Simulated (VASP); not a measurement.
# TiHg (P4/mmm) in VASP: notebook

Runs on TiHg. Level: LDA. Tasks: single point.

All numbers are computed with VASP 6.6.1; they aren't measurements. Logs are shortened: lines on timing, memory, paths and dates and some standing lists are left out, and cuts for length are marked.

### 1 The cell of the first run

Symmetry: P4/mmm, No. 123, tetragonal system. The conventional cell has a = 2.949 Å, b = 2.949 Å, c = 4.041 Å, α = 90.00°, β = 90.00°, γ = 90.00°. Ti (site symmetry 4/mmm) has 8 Hg at 2.90 Å and 4 Ti at 2.95 Å within 3.8 Å. Hg (site symmetry 4/mmm) has 8 Ti at 2.90 Å and 4 Hg at 2.95 Å within 3.8 Å.

### 2 Single point, LDA (equal xx and yy strain of -2 %)

Input file INCAR:

```
SYSTEM = TiHg
PREC     = Accurate       ! precision mode
ENCUT    = 520            ! plane-wave cutoff, eV
EDIFF    = 1E-6           ! SCF threshold, eV
ISMEAR   = -1             ! smearing method
SIGMA    = 0.08           ! smearing width, eV
LREAL    = .FALSE.        ! projectors in reciprocal space
LASPH    = .TRUE.         ! aspherical terms in the spheres
NELM     = 60             ! most SCF steps
ALGO     = Normal         ! electronic algorithm
ISIF     = 2              ! what is computed and relaxed
LWAVE    = .FALSE.        ! write WAVECAR
LCHARG   = .TRUE.         ! write CHGCAR
LELF     = .TRUE.         ! ELF
LVHAR    = .TRUE.       
NBANDS   = 19             ! bands
```

Input file KPOINTS:

```
regular mesh
0
G
  14 14 10
  0 0 0
```

Input file POSCAR:

```
TiHg
1.0
    2.9488200000      0.0000000000      0.0000000000
    0.0000000000      2.9488200000      0.0000000000
    0.0000000000      0.0000000000      4.0410000000
Ti Hg
1 1
Direct
    0.5000000000      0.5000000000      0.5000000000
    0.0000000000      0.0000000000      0.0000000000
```

Potentials or basis: VASP PAW LDA potentials, release 64 (Ti_sv, Hg).

Launch:

```console
$ cat potpaw_LDA.64/Ti_sv/POTCAR potpaw_LDA.64/Hg/POTCAR > POTCAR
$ mpirun -np 1 vasp_std > vasp.out
```

OUTCAR:

```text
SYSTEM = TiHg
   PREC = Accurate
   ENCUT = 520
   EDIFF = 1E-6
   ISMEAR = -1
   LREAL = .FALSE.
   LASPH = .TRUE.
   NELM = 60
   ISIF = 2

 ion  position               nearest neighbor table
   1  0.500  0.500  0.500-   2 2.90   2 2.90   2 2.90   2 2.90   2 2.90   2 2.90   2 2.90   2 2.90

   2  0.000  0.000  0.000-   1 2.90   1 2.90   1 2.90   1 2.90   1 2.90   1 2.90   1 2.90   1 2.90

  LATTYP: Found a simple tetragonal cell.
 ALAT       =     2.9488200000
 C/A-ratio  =     1.3703786599

  Lattice vectors:

 A1 = (   2.9488200000,   0.0000000000,   0.0000000000)
 A2 = (   0.0000000000,   2.9488200000,   0.0000000000)
 A3 = (   0.0000000000,   0.0000000000,   4.0410000000)

Analysis of symmetry for initial positions (statically):
=====================================================================
 Subroutine PRICEL returns:
 Original cell was already a primitive cell.

 Routine SETGRP: Setting up the symmetry group for a
 simple tetragonal supercell.

 Subroutine GETGRP returns: Found 16 space group operations
 (whereof 16 operations were pure point group operations)
 out of a pool of 16 trial point group operations.

The static configuration has the point symmetry D_4h.

Analysis of symmetry for dynamics (positions and initial velocities):
=====================================================================
 Subroutine PRICEL returns:
 Original cell was already a primitive cell.

 Routine SETGRP: Setting up the symmetry group for a
 simple tetragonal supercell.

 Subroutine GETGRP returns: Found 16 space group operations
 (whereof 16 operations were pure point group operations)
 out of a pool of 16 trial point group operations.

The dynamic configuration has the point symmetry D_4h.

 Subroutine INISYM returns: Found 16 space group operations
 (whereof 16 operations are pure point group operations),
 and found     1 'primitive' translations

----------------------------------------------------------------------------------------

                                     Primitive cell

  volume of cell :      35.1387

  direct lattice vectors                    reciprocal lattice vectors
     2.948820000  0.000000000  0.000000000     0.339118698  0.000000000  0.000000000
     0.000000000  2.948820000  0.000000000     0.000000000  0.339118698  0.000000000
     0.000000000  0.000000000  4.041000000     0.000000000  0.000000000  0.247463499

  length of vectors
     2.948820000  2.948820000  4.041000000     0.339118698  0.339118698  0.247463499

  position of ions in fractional coordinates (direct lattice)
     0.500000000  0.500000000  0.500000000
     0.000000000  0.000000000  0.000000000

  ion indices of the primitive-cell ions
   primitive index   ion index
                 1           1
                 2           2

----------------------------------------------------------------------------------------

 KPOINTS: regular mesh

Automatic generation of k-mesh.
 Grid dimensions read from file:
 generate k-points for:   14   14   10

 Generating k-lattice:

  Cartesian coordinates                     Fractional coordinates (reciprocal lattice)
     0.024222764  0.000000000  0.000000000     0.071428571  0.000000000  0.000000000
     0.000000000  0.024222764  0.000000000     0.000000000  0.071428571  0.000000000
     0.000000000  0.000000000  0.024746350     0.000000000  0.000000000  0.100000000

  Length of vectors
     0.024222764  0.024222764  0.024746350

  Shift w.r.t. Gamma in fractional coordinates (k-lattice)
     0.000000000  0.000000000  0.000000000

 Subroutine IBZKPT returns following result:
 ===========================================

 Found    216 irreducible k-points:

 Following reciprocal coordinates:
            Coordinates               Weight
  0.000000  0.000000  0.000000      1.000000
  0.071429  0.000000  0.000000      4.000000
  0.142857  0.000000  0.000000      4.000000
  0.214286  0.000000  0.000000      4.000000
  0.285714  0.000000  0.000000      4.000000
  0.357143  0.000000  0.000000      4.000000
[... 16 lines left out ...]
  0.285714  0.214286  0.000000      8.000000
  0.357143  0.214286  0.000000      8.000000
 [... further k-points ...]
   k-points           NKPTS =    216   k-points in BZ     NKDIM =    216   number of bands    NBANDS=     19
   number of dos      NEDOS =    301   number of ions     NIONS =      2
   total plane-waves  NPLWV =  17280
   dimension x,y,z NGX =    24 NGY =   24 NGZ =   30
   dimension x,y,z NGXF=    48 NGYF=   48 NGZF=   60
   ions per type =               1   1
   NGX,Y,Z   is equivalent  to a cutoff of  13.53, 13.53, 12.34 a.u.
   NGXF,Y,Z  is equivalent  to a cutoff of  27.06, 27.06, 24.68 a.u.
 SYSTEM =  TiHg
   PREC   = accura    normal or accurate (medium, high low for compatibility)
   ISTART =      0    job   : 0-new  1-cont  2-samecut
   ICHARG =      2    charge: 1-file 2-atom 10-const
   ISPIN  =      1    spin polarized calculation?
   LNONCOLLINEAR =      F non collinear calculations
   LSORBIT =      F    spin-orbit coupling
   LASPH  =      T    aspherical Exc in radial PAW
   ENCUT  =  520.0 eV  38.22 Ry    6.18 a.u.   5.48  5.48  7.51*2*pi/ulx,y,z
   NELM   =     60;   NELMIN=  2; NELMDL= -5     # of ELM steps
   EDIFF  = 0.1E-05   stopping-criterion for ELM
   LREAL  =      F    real-space projection
   EDIFFG = 0.1E-04   stopping-criterion for IOM
   NSW    =      0    number of steps for IOM
   IBRION =     -1    ionic relax: 0-MD 1-quasi-New 2-CG
   NFREE  =      0    steps in history (QN), initial steepest desc. (CG)
   ISIF   =      2    stress and relaxation
   ISYM   =      2    0-nonsym 1-usesym 2-fastsym
   POTIM  = 0.5000    time-step for ionic-motion
   TEBEG  =    0.0;   TEEND  =   0.0 temperature during run
   PSTRESS=    0.0 pullay stress
   NELECT =      24.0000    total number of electrons
   NUPDOWN=      -1.0000    fix difference up-down
   EMIN   =  10.00;   EMAX   =-10.00  energy-range for DOS
   EFERMI =   0.00;   METHOD = LEGACY
   ISMEAR =    -1;   SIGMA  =   0.08  broadening in eV -4-tet -1-fermi 0-gaus
   EFERMI_NEDOS =   21; number of points for ismear=-14 and -15
   IALGO  =     38    algorithm
   IMIX   =      4    mixing-type and parameters
     AMIX     =   0.40;   BMIX     =  1.00
     AMIX_MAG =   1.60;   BMIX_MAG =  1.00
  volume/ion in A,a.u.               =      17.57       118.56
  Fermi-wavevector in a.u.,A,eV,Ry     =   1.441728  2.724472 28.280808  2.078581
  Thomas-Fermi vector in A             =   2.560328
   LORBIT       =      0    0 simple, 1 ext, 2 COOP (PROOUT), +10 PAW based schemes
   GGA     = CA    functional components
   LHFCALC =     F    Hartree Fock is set to
   AEXX    =    0.0000 exact exchange contribution
   IVDW    =     0    specifies the selected vdW correction
   LEPSILON=     F    determine dielectric tensor
   LRPA    =     F    only Hartree local field effects (RPA)
 non-spin polarized calculation
  energy-cutoff  :      520.00
  volume of cell :       35.14
 maximum number of plane-waves:       969
 NGX is ok and might be reduce to    24

 number of electron      23.9999996 magnetization

 Free energy of the ion-electron system (eV)
  ---------------------------------------------------
  ext. energy  EPLUGINS =         0.00000000
  ---------------------------------------------------
  free energy    TOTEN  =        -9.86615265 eV

  energy without entropy =       -9.81386133  energy(sigma->0) =       -9.84000699

 E-fermi :   6.6524     XC(G=0): -12.2854

 val. band max:        6.6516490982   @ k =   0.2857   0.0000   0.2000
 cond. band min:       6.6549266572   @ k =   0.5000   0.1429   0.1000
 fundamental gap:      0.0032775590
 Fermi energy:         6.6523606473

 k-point     1 :       0.0000    0.0000    0.0000
  band No.  band energies     occupation
      1     -49.6400      2.00000
      2     -26.4306      2.00000
      3     -26.0451      2.00000
      4     -26.0451      2.00000
      5      -3.0664      2.00000
      6      -2.2076      2.00000
[... 11 lines left out ...]
     18      15.7616      0.00000
     19      15.7616      0.00000

 k-point     2 :       0.0714    0.0000    0.0000
  band No.  band energies     occupation
      1     -49.6381      2.00000
      2     -26.4290      2.00000
      3     -26.0619      2.00000
      4     -26.0438      2.00000
      5      -2.9559      2.00000
      6      -2.1543      2.00000
[... 11 lines left out ...]
     18      15.3160      0.00000
     19      15.9753      0.00000

 k-point     3 :       0.1429    0.0000    0.0000
  band No.  band energies     occupation
      1     -49.6330      2.00000
      2     -26.4244      2.00000
      3     -26.1087      2.00000
      4     -26.0399      2.00000
      5      -2.6686      2.00000
      6      -1.9616      2.00000
[... 11 lines left out ...]
     18      14.8160      0.00000
     19      16.5803      0.00000

 k-point     4 :       0.2143    0.0000    0.0000
  band No.  band energies     occupation
      1     -49.6256      2.00000
      2     -26.4179      2.00000
      3     -26.1758      2.00000
      4     -26.0343      2.00000
      5      -2.3662      2.00000
      6      -1.4992      2.00000
[... 11 lines left out ...]
     18      14.6208      0.00000
     19      17.4978      0.00000

 k-point     5 :       0.2857    0.0000    0.0000
  band No.  band energies     occupation
      1     -49.6173      2.00000
      2     -26.4106      2.00000
      3     -26.2496      2.00000
      4     -26.0281      2.00000
      5      -2.1640      2.00000
      6      -1.1592      2.00000
[... 11 lines left out ...]
     18      14.5294      0.00000
     19      18.6470      0.00000

 k-point     6 :       0.3571    0.0000    0.0000
  band No.  band energies     occupation
      1     -49.6098      2.00000
      2     -26.4040      2.00000
      3     -26.3155      2.00000
      4     -26.0225      2.00000
      5      -2.0303      2.00000
      6      -1.2614      2.00000
[... 11 lines left out ...]
     18      14.5341      0.00000
     19      18.8082      0.00000

 k-point     7 :       0.4286    0.0000    0.0000
  band No.  band energies     occupation
      1     -49.6047      2.00000
      2     -26.3994      2.00000
      3     -26.3607      2.00000
      4     -26.0186      2.00000
      5      -1.9488      2.00000
      6      -1.3836      2.00000
[... 11 lines left out ...]
     18      14.8291      0.00000
     19      17.7505      0.00000

 k-point     8 :       0.5000    0.0000    0.0000
  band No.  band energies     occupation
      1     -49.6028      2.00000
      2     -26.3978      2.00000
      3     -26.3768      2.00000
      4     -26.0172      2.00000
      5      -1.9209      2.00000
      6      -1.4263      2.00000
[... 256 lines left out ...]
 k-point    20 :       0.4286    0.1429    0.0000
  band No.  band energies     occupation
      1     -49.5980      2.00000
      2     -26.3921      2.00000
      3     -26.3519      2.00000
      4     -26.0784      2.00000
      5      -1.5142      2.00000
      6      -1.4035      2.00000
[... 11 lines left out ...]
     18      14.9521      0.00000
     19      17.8312      0.00000

 k-point    21 :       0.5000    0.1429    0.0000
  band No.  band energies     occupation
      1     -49.5962      2.00000
      2     -26.3904      2.00000
      3     -26.3678      2.00000
      4     -26.0768      2.00000
      5      -1.4799      2.00000
      6      -1.4478      2.00000
[... 11 lines left out ...]
     18      15.8926      0.00000
     19      16.8631      0.00000

 k-point    22 :       0.2143    0.2143    0.0000
  band No.  band energies     occupation
      1     -49.6114      2.00000
      2     -26.4042      2.00000
      3     -26.1670      2.00000
      4     -26.1566      2.00000
      5      -1.4149      2.00000
      6      -1.3177      2.00000
[... 11 lines left out ...]
     18      12.8653      0.00000
     19      15.3917      0.00000

 k-point    23 :       0.2857    0.2143    0.0000
  band No.  band energies     occupation
      1     -49.6033      2.00000
      2     -26.3964      2.00000
      3     -26.2342      2.00000
      4     -26.1535      2.00000
      5      -1.3487      2.00000
      6      -1.1000      2.00000
[... 11 lines left out ...]
     18      13.3706      0.00000
     19      15.5658      0.00000

 k-point    24 :       0.3571    0.2143    0.0000
  band No.  band energies     occupation
      1     -49.5960      2.00000
      2     -26.3893      2.00000
      3     -26.2984      2.00000
      4     -26.1465      2.00000
      5      -1.3680      2.00000
      6      -1.2933      2.00000
[... 11 lines left out ...]
     18      14.0202      0.00000
     19      15.9889      0.00000

 [... further k-points ...]

------------------------ aborting loop because EDIFF is reached ----------------------------------------

  FORCE on cell =-STRESS in cart. coord.  units (eV):
  Direction    XX          YY          ZZ          XY          YZ          ZX
  --------------------------------------------------------------------------------------
  -------------------------------------------------------------------------------------
  Total       -0.2230286     -0.2230286     -0.2751038      0.0000000      0.0000000      0.0000000
  in kB      -10.1691755    -10.1691755    -12.5435868      0.0000000      0.0000000      0.0000000
  external PRESSURE =     -10.9606459 kB  Pullay stress =       0.0000000 kB

 VOLUME and BASIS-vectors are now :
 -----------------------------------------------------------------------------
  energy-cutoff  :      520.00
  volume of cell :       35.14
      direct lattice vectors                 reciprocal lattice vectors
     2.948820000  0.000000000  0.000000000     0.339118698  0.000000000  0.000000000
     0.000000000  2.948820000  0.000000000     0.000000000  0.339118698  0.000000000
     0.000000000  0.000000000  4.041000000     0.000000000  0.000000000  0.247463499

 POSITION                                       TOTAL-FORCE (eV/Angst)
 -----------------------------------------------------------------------------------
      1.47441      1.47441      2.02050         0.000000      0.000000      0.000000
      0.00000      0.00000      0.00000         0.000000      0.000000      0.000000
 -----------------------------------------------------------------------------------
    total drift:                                0.000000      0.000000     -0.000000

  FREE ENERGIE OF THE ION-ELECTRON SYSTEM (eV)
  ---------------------------------------------------
  free  energy   TOTEN  =        -9.8661526521 eV

  energy  without entropy=       -9.8138613269  energy(sigma->0) =       -9.84000699
```

It took 46 s on 1 thread of Intel Xeon Platinum 8488C (Sapphire Rapids), shared host; peak memory 0.25 GiB.

What came out:

```
Free energy            : -9.8662 eV
Pressure               : -1.1 GPa
Band gap on the k mesh : zero (bands 12 and 13 overlap by 1.23 eV)
```

Stress tensor (GPa, compression positive):
```
-1.02  0.00  0.00
 0.00 -1.02  0.00
 0.00  0.00 -1.25
```

Caveat: the cell differs from its parent crystal (equal xx and yy strain of -2 %); spin-orbit coupling is left out, which moves the levels of the heavy elements.

[end of part 1 of 3]
